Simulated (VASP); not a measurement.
Here is a VASP 6.6.1 calculation.

Contents of INCAR:

```
SYSTEM = HfSi
PREC = Accurate ; ENCUT = 500
EDIFF = 1E-6 ; ISMEAR = -1
SIGMA = 0.1 ; LREAL = .False.
LASPH = .True. ; NELM = 120
ALGO = Normal ; ISIF = 2
LWAVE = .False. ; LCHARG = .True.
GGA = PS ; LELF = .True.
LVHAR = .True. ; NBANDS = 14
GGA_COMPAT = .False.
```

The input KPOINTS:

```
Automatic mesh
0
Gamma
  6 6 6
  0.5 0.5 0.5
```

Contents of POSCAR:

```
HfSi
1.0
   -0.0020098500      2.5495371300      2.5511247000
    2.5496964800     -0.0012081000      2.5503229500
    2.5501536300      2.5491925300     -0.0016652500
Hf Si
1 1
Direct
    0.9944990000      0.9915780000      0.9702030000
    0.5180230000      0.5024560000      0.5467610000
```

Potentials or basis: VASP PAW PBE potentials, release 64 (Hf_pv, Si).

Launch:

```sh
$ cat potpaw_PBE.64/Hf_pv/POTCAR potpaw_PBE.64/Si/POTCAR > POTCAR
$ mpirun -np 1 vasp_std > vasp.out
```

(1) What does it give for the pressure?

(2) Predict the largest force.

(3) Estimate the band gap on the k mesh.

## Answers

(1) 26.8 GPa.

(2) 5.096 eV/Å.

(3) 0.09 eV (least direct gap 0.55 eV).

Caveat: the stress differs along the axes, from 17 to 34 GPa; the smearing spreads over this small gap; the PAW data sets were made with another functional, which shifts forces and pressure a little; spin-orbit coupling is left out, which moves the levels of the heavy elements; a shifted mesh leaves out Γ, where band edges can lie.

The PBEsol single point behind this (2 atoms in its input) needed 52 s of wall time on one MPI rank of Intel Xeon (Emerald Rapids). The host was shared with other jobs, which can slow a run.
